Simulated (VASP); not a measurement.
Set up this calculation in VASP 6.6.1, as the native input.

| Quantity | Value |
| --- | --- |
| Task | single point |
| Functional | PBEsol |
| Potentials or basis | VASP PAW PBE potentials, release 64 (Al) |
| Cutoff | 400 eV |
| k mesh | 8 × 8 × 1 |
| Occupations | methfessel-paxton, width 0.1 eV |
| Spin | no spin polarisation |
| Dipole correction | yes |
| Further INCAR settings | ALGO = Normal; EDIFF = 1e-06; NBANDS = 18; NELMDL = -8 |

The structure of Al lies in POSCAR:

```
Al
1.0
    4.1063487249      0.0000000000      0.0000000000
    0.0000000000      4.1063487249      0.0000000000
    0.0000000000      0.0000000000     22.0658479755
Al
6
Direct
    0.5000000000      0.0000000000      0.5495214237
    0.0000000000      0.5000000000      0.5495214237
    0.0000000000      1.0000000000      0.6386600808
    0.5000000000      0.5000000000      0.6413866833
    0.5000000000      1.0000000000      0.7283777741
    0.0000000000      0.5000000000      0.7283777741
```

The input as run:

INCAR

```
PREC = Accurate
ENCUT = 400
EDIFF = 1E-6
ISMEAR = 1
SIGMA = 0.1
LREAL = F
LASPH = T
NELM = 120
ALGO = Normal
ISIF = 2
LWAVE = F
LCHARG = F
LDIPOL = T
IDIPOL = 3
DIPOL = 0.5 0.5 0.639
GGA = PS
NBANDS = 18
GGA_COMPAT = F
NELMDL = -8
```

KPOINTS

```
regular mesh
0
Gamma
  8 8 1
```

Potentials or basis: VASP PAW PBE potentials, release 64 (Al).

The run is started by

```console
$ cat potpaw_PBE.64/Al/POTCAR > POTCAR
$ mpirun -np 1 vasp_std > vasp.out
```

Results of the run:

The largest force is 0.259 eV/Å and the band gap on the k mesh is zero (bands 9 and 10 overlap by 1.86 eV).

Caveat: the PAW data sets were made with another functional, which shifts forces and pressure a little.

Wall time 110 s on 1 thread of Intel Xeon 8481C, with other jobs on the host, peak memory 0.33 GiB.
